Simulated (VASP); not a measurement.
Here is a VASP 6.6.1 calculation.

INCAR

```
SYSTEM = ScS4
ALGO     = Normal         ! electronic algorithm
EDIFF    = 1E-6           ! SCF threshold, eV
ENCUT    = 500            ! plane-wave cutoff, eV
GGA      = PE             ! functional
GGA_COMPAT= .False.      
ISIF     = 2              ! what is computed and relaxed
ISMEAR   = 0              ! smearing method
LASPH    = .True.         ! aspherical terms in the spheres
LCHARG   = .True.         ! write CHGCAR
LELF     = .True.         ! ELF
LREAL    = .False.        ! projectors in reciprocal space
LVHAR    = .True.       
LWAVE    = .False.        ! write WAVECAR
NBANDS   = 26             ! bands
NELM     = 120            ! most SCF steps
PREC     = Accurate       ! precision mode
SIGMA    = 0.2            ! smearing width, eV
```

The input KPOINTS:

```
k-points
0
Gamma
  3 4 4
  0 0 0
```

File POSCAR:

```
ScS4
1.0
    6.2703606783      0.0000000000      0.0000000000
    0.0000000000      3.5530338389      3.3536533299
    0.0000000000     -3.5530338389      3.3536533299
Sc S
1 4
Direct
    0.5000000000      0.4760988034      0.4760988034
    0.3350167750      0.4253367819      0.9478126464
    0.6649832250      0.9478126464      0.4253367819
    0.3350167750      0.9478126464      0.4253367819
    0.6649832250      0.4253367819      0.9478126464
```

Potentials or basis: VASP PAW PBE potentials, release 64 (Sc_sv, S).

Run with:

```console
$ cat potpaw_PBE.64/Sc_sv/POTCAR potpaw_PBE.64/S/POTCAR > POTCAR
$ mpirun -np 1 vasp_std > vasp.out
```

Q: What does it give for the pressure?

A: -0.3 GPa.

Q: Estimate the largest force.

A: 0.107 eV/Å.

Q: Estimate the band gap on the k mesh.

A: Zero (an odd number of electrons rules out a gap without spin polarisation).

Forces on the atoms (eV/Å):
```
Sc   0.000  0.000 -0.033
S    0.106 -0.010  0.008
S   -0.106  0.010  0.008
S    0.106  0.010  0.008
S   -0.106 -0.010  0.008
```

Caveat: this functional lacks dispersion, which binds layers or chains, so the pressure and a relaxed spacing across them are unreliable; an odd number of electrons without spin polarisation forces a metal; a magnetic or distorted state may lie lower.

Time and hardware: the PBE single point behind this (5 atoms in its input) took 54 s (wall time) on one MPI rank of Intel Xeon 8481C. The host was shared with other jobs.
